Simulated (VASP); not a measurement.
Crystal: PdAu3.

```
CELL_PARAMETERS angstrom
4.44000 0.00000 0.00000
0.00000 4.44000 0.00000
0.00000 0.00000 4.44000
ATOMIC_POSITIONS crystal
Pd 0.00000 0.00000 0.00000
Au 0.50000 0.00000 0.00000
Au 0.00000 0.00000 0.50000
Au 0.00000 0.50000 0.00000
```

```yaml
Program: VASP 6.6.1
Task: relaxation of cell and atoms
Functional: LDA
Potentials_or_basis: VASP PAW LDA potentials, release 64 (Pd, Au)
Cutoff: 500 eV
k_mesh: 5 × 5 × 5
Occupations: methfessel-paxton, width 0.1 eV
Spin: no spin polarisation
```

At the start: pressure 47.0 GPa; volume 21.88 Å³/atom.

Where does the relaxation end?

Over 5 steps the energy falls by 875.6 meV/atom and the volume is 30.07 Å³/atom (+37.4 %); space group Pm-3m (No. 221, to 0.1 Å) before and after.

The path:
```csv
step,energy change (eV),largest force (eV/Å),pressure (GPa),volume (Å³)
1,0.0000,0.0000,47.02,87.53
2,-0.0950,0.0000,-8.07,196.68
3,-3.4712,0.0000,-2.15,124.80
4,-3.4963,0.0000,-0.99,122.27
5,-3.5023,0.0000,0.04,120.27
```

Final structure:
```
Pd Au
1.0
     4.93608    0.00000    0.00000
     0.00000    4.93608    0.00000
     0.00000    0.00000    4.93608
Pd Au
1 3
Direct
  0.00000 0.00000 0.00000
  0.50000 0.00000 0.00000
  0.00000 0.00000 0.50000
  0.00000 0.50000 0.00000
```

Caveat: the volume moved by over 15 % at a fixed basis, so the end points are rough.

Time and hardware: the LDA cell relaxation behind this (4 atoms in its input) took 60 s of wall time on one MPI rank of Intel Xeon 8481C. Command: `mpirun -np 1 vasp_std > vasp.out`. The host was shared with other jobs.
